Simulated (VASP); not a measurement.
Here is a VASP 6.6.1 calculation.

The input INCAR:

```
PREC     = Accurate       # precision mode
ENCUT    = 520            # plane-wave cutoff, eV
EDIFF    = 1E-7           # SCF threshold, eV
ISMEAR   = 0              # smearing method
SIGMA    = 0.1            # smearing width, eV
LREAL    = F              # projectors in reciprocal space
LASPH    = T              # aspherical terms in the spheres
NELM     = 150            # most SCF steps
ALGO     = Normal         # electronic algorithm
ISIF     = 2              # what is computed and relaxed
LWAVE    = F              # write WAVECAR
LCHARG   = F              # write CHGCAR
ISPIN    = 2              # spin polarisation
MAGMOM   = 2.15 0.07      # initial moments
LORBIT   = 11             # projections on sites
NUPDOWN  = 2.62           # fixed moment
LMAXMIX  = 4              # l up to which the mixer works
GGA      = PE             # functional
NBANDS   = 21             # bands
```

Contents of KPOINTS:

```
Automatic mesh
0
Gamma
  14 14 14
```

File POSCAR:

```
MoSe
1.0
    0.0000000000      2.6101627283      2.6101627283
    2.6101627283      0.0000000000      2.6101627283
    2.6101627283      2.6101627283      0.0000000000
Mo Se
1 1
Direct
    0.0000000000      0.0000000000      0.0000000000
    0.5000000000      0.5000000000      0.5000000000
```

Potentials or basis: VASP PAW PBE potentials, release 64 (Mo_sv, Se).

Command:

```bash
$ cat potpaw_PBE.64/Mo_sv/POTCAR potpaw_PBE.64/Se/POTCAR > POTCAR
$ mpirun -np 1 vasp_std > vasp.out
```

Predict the pressure.

11.0 GPa.

Caveat: the cell stands under pressure; the total moment is fixed, so each spin has its own Fermi level and the state may be an excited one.

Timing: the PBE single point behind this (2 atoms in its input) took 2.5 min of wall time on one MPI rank of virtual AMD Turin. The host was shared with other jobs, which can slow a run.
